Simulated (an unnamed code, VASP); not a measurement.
YMg2O2: VASP beside the unnamed code

Contents of INCAR:

```
SYSTEM = YMg2O2
ALGO = Normal
EDIFF = 1E-6
ENCUT = 840
GGA = PE
GGA_COMPAT = .False.
ISIF = 2
ISMEAR = 0
LASPH = .True.
LCHARG = .False.
LREAL = .False.
LWAVE = .False.
NBANDS = 30
NELM = 120
PREC = Accurate
SIGMA = 0.1
```

Contents of KPOINTS:

```
k-points
0
Gamma
  6 6 4
  0 0 0
```

Contents of POSCAR:

```
YMg2O2
1.0
    4.1744957700      0.0000000000      0.0000000000
   -2.0872478900      3.6152193900      0.0000000000
    0.0000000000      0.0000000000      5.7774005300
Y Mg O
1 2 2
Direct
    0.0000000000      0.0000000000      0.5000000000
    0.3333333300      0.6666666700      0.0000000000
    0.6666666700      0.3333333300      0.0000000000
    0.0000000000      0.0000000000      0.8808851700
    0.0000000000      0.0000000000      0.1191148300
```

Input for the unnamed code:

```yaml
crystal:
  lattice:
    - [4.17449577, 0.0, 0.0]
    - [-2.08724789, 3.61521939, 0.0]
    - [0.0, 0.0, 5.77740053]
  atoms:
    - { symbol: "Y", position: [0.0, 0.0, 0.5] }
    - { symbol: Mg, position: [0.33333333, 0.66666667, 0.0] }
    - { symbol: Mg, position: [0.66666667, 0.33333333, 0.0] }
    - { symbol: O, position: [0.0, 0.0, 0.88088517] }
    - { symbol: O, position: [0.0, 0.0, 0.11911483] }
basis:
  ecutwfc: 420
kpoints:
  mp_grid: { grid: [6, 6, 4] }
hamiltonian:
  xc: pbe
scf:
  occupations: { method: gaussian, width: 0.1 }
  lower_state_search: "off"
output:
  forces: true
  stress: true
  eigenvalues: true
```

Alike in both runs: task single point; functional PBE; k mesh 6 × 6 × 4; occupations gaussian, width 0.1 eV; no spin polarisation.

```csv
,VASP,unnamed code
version,VASP 6.6.1,unnamed code
potentials or method,"VASP PAW PBE potentials, release 64 (Y_sv, Mg_sv, O)","scalar-relativistic, plane waves, PAW"
plane-wave cutoff (eV),840,420
valence electrons in the cell,43,43
```

The unnamed code gave:

| Property | Result |
| --- | --- |
| gap on the k mesh at the Fermi level (eV) | none |
| pressure (GPa) | 12.9 |
| traceless stress, the component that is largest in VASP (GPa) | -15.66 |
| rms of the force components (eV/Å) | 0.279 |

Problem. What did VASP give for the same quantities?

Solution. gap on the k mesh at the Fermi level (eV): none; pressure (GPa): 12.9; traceless stress, the component that is largest in VASP (GPa): -15.37; rms of the force components (eV/Å): 0.374.

Atom by atom the forces differ by 0.094 eV/Å (rms over components). A gap of «none» marks a metal or a gap that the smearing closes. With one functional, cell and mesh, what is left measures potentials, basis and numerics.

Cost of the runs:

|  | VASP | unnamed code |
| --- | --- | --- |
| wall time | not given | 2.6 s |
| run on | 1 core | 1 thread |
| processor | Intel Xeon 6975P-C (Granite Rapids) | Arm Neoverse V2 |
| launch command | `mpirun -np 1 vasp_std > vasp.out` | `dft run input.yaml --threads 1 --pin off --max-ram 2560MiB --backend cpu --events-out ev --progress --plain --runs-dir out` |

Each time is that of a single run on a host shared with other jobs, which can slow it. A run may also have computed things that aren't shown. The unnamed code was a development build. These times show the scale of the cost.
